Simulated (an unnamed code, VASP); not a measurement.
# Two plane-wave programs on TiO2

File POSCAR:

```
TiO2
1.0
    2.6711600402     -2.6712510909     -0.0189583139
    2.6711600402      2.6712510909     -0.0189583139
   -2.6353413730      0.0000000000      4.5233245356
Ti O
2 4
Direct
    0.1249747467      0.8750252533      0.2500000000
    0.8750252533      0.1249747467      0.7500000000
    0.3322819419      0.0822483592      0.6645446501
    0.6677180581      0.9177516408      0.3354553499
    0.9177516408      0.6677180581      0.8354553499
    0.0822483592      0.3322819419      0.1645446501
```

The input INCAR.step1:

```
ALGO = Normal
EDIFF = 1E-4
ENCUT = 520
GGA = PE
ISMEAR = 0
LASPH = True
LCHARG = False
LREAL = False
LWAVE = True
NBANDS = 33
NELM = 60
PREC = Accurate
SIGMA = 0.05
```

File INCAR.step2:

```
ALGO = Normal
EDIFF = 1E-7
ENCUT = 520
ISIF = 2
ISMEAR = 0
ISTART = 1
LASPH = True
LCHARG = True
LELF = True
LMIXTAU = True
LREAL = False
LVHAR = True
LWAVE = False
METAGGA = R2SCAN
NBANDS = 33
NELM = 60
PREC = Accurate
SIGMA = 0.05
```

Contents of KPOINTS:

```
k-points
0
Gamma
  6 6 6
```

Input for the unnamed code:

```yaml
crystal:
  lattice:
    - [2.6711600402, -2.6712510909, -0.0189583139]
    - [2.6711600402, 2.6712510909, -0.0189583139]
    - [-2.635341373, 0.0, 4.5233245356]
  atoms:
    - { symbol: Ti, position: [0.1249747467, 0.8750252533, 0.25] }
    - { symbol: Ti, position: [0.8750252533, 0.1249747467, 0.75] }
    - { symbol: O, position: [0.3322819419, 0.0822483592, 0.6645446501] }
    - { symbol: O, position: [0.6677180581, 0.9177516408, 0.3354553499] }
    - { symbol: O, position: [0.9177516408, 0.6677180581, 0.8354553499] }
    - { symbol: O, position: [0.0822483592, 0.3322819419, 0.1645446501] }
basis:
  ecutwfc: 500
kpoints:
  mp_grid: { grid: [6, 6, 6] }
hamiltonian:
  xc: r2scan
scf:
  occupations: { method: gaussian, width: 0.05 }
output:
  forces: true
  stress: true
  eigenvalues: true
  write_density: true
  write_potential: true
  elf: true
  volumetric_format: npy
```

Change from the starting cell: strain -0.0600 x Voigt [0, 0, 1, 0, 0, 0], atoms carried along.

Alike in both runs: task single point; functional r2SCAN; k mesh 6 × 6 × 6; occupations gaussian, width 0.05 eV; no spin polarisation.

```csv
,VASP,unnamed code
version,VASP 6.6.1,unnamed code
potentials or method,"VASP PAW PBE potentials, release 64 (Ti_sv, O)","scalar-relativistic, plane waves, PAW"
plane-wave cutoff (eV),520,500
valence electrons in the cell,48,48
```

VASP gave:

| Property | Result |
| --- | --- |
| gap on the k mesh at the Fermi level (eV) | 2.70 |
| least direct gap on the mesh (eV) | 2.98 |
| pressure (GPa) | 19.8 |
| traceless stress, the component that is largest in VASP (GPa) | 16.82 |
| rms of the force components (eV/Å) | 0.800 |

Which values does the unnamed code return?

gap on the k mesh at the Fermi level (eV): 2.68; least direct gap on the mesh (eV): 2.95; pressure (GPa): 18.3; traceless stress, the component that is largest in VASP (GPa): 16.45; rms of the force components (eV/Å): 0.771.

VASP's potentials were made for PBE, not for r2SCAN. Atom by atom the forces differ by 0.029 eV/Å (rms over components). The functional is the same, so the differences come from potentials, cutoffs and numerics.

How long it took:

- unnamed code: 45 s of wall time on 1 thread of an Intel Xeon at 2.5 GHz (Skylake/Cascade Lake), started by `dft run input.yaml --threads 1 --pin off --max-ram 2560MiB --backend cpu --events-out ev --progress --plain --runs-dir out`.

Each time is that of a single run on a shared host, so it is rough. A time includes anything else that the run computed. The unnamed code was a development build.
